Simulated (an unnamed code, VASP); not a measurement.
## BN: VASP beside the unnamed code

```
B N
1.0
     2.36800    0.00000    0.00000
    -1.18400    2.05075    0.00000
     0.00000    0.00000   28.00000
B N
1 1
Direct
  0.33333 0.66667 0.51530
  0.66667 0.33333 0.48470
```

Alike in both runs: task single point; functional PBE; dispersion D3(BJ); k mesh 12 × 12 × 1; occupations gaussian, width 0.02 eV; no spin polarisation.

|  | VASP | unnamed code |
| --- | --- | --- |
| version | VASP 6.6.1 | unnamed code |
| potentials or method | VASP PAW PBE potentials, release 64 (B, N), cutoff 520 eV | scalar-relativistic, plane waves, PAW |
| valence electrons in the cell | 8 | 8 |

```tsv
	VASP	unnamed code	unnamed code less VASP
gap on the k mesh at the Fermi level (eV)	none	none	-
rms of the force components (eV/Å)	4.324	4.341	+0.0166
```

Atom by atom the forces differ by 0.017 eV/Å (rms over components). A gap of «none» marks a metal or a gap that the smearing closes.

How long it took:

- unnamed code: 4.2 s of wall time on 1 thread of an Arm Neoverse V2, started by `dft run input.yaml --threads 1 --pin off --max-ram 3072MiB --backend cpu --events-out ev --progress --plain --runs-dir out`.

Each run was timed once on a host shared with other jobs, which can slow it. A time includes anything else that the run computed. The unnamed code was a development build.
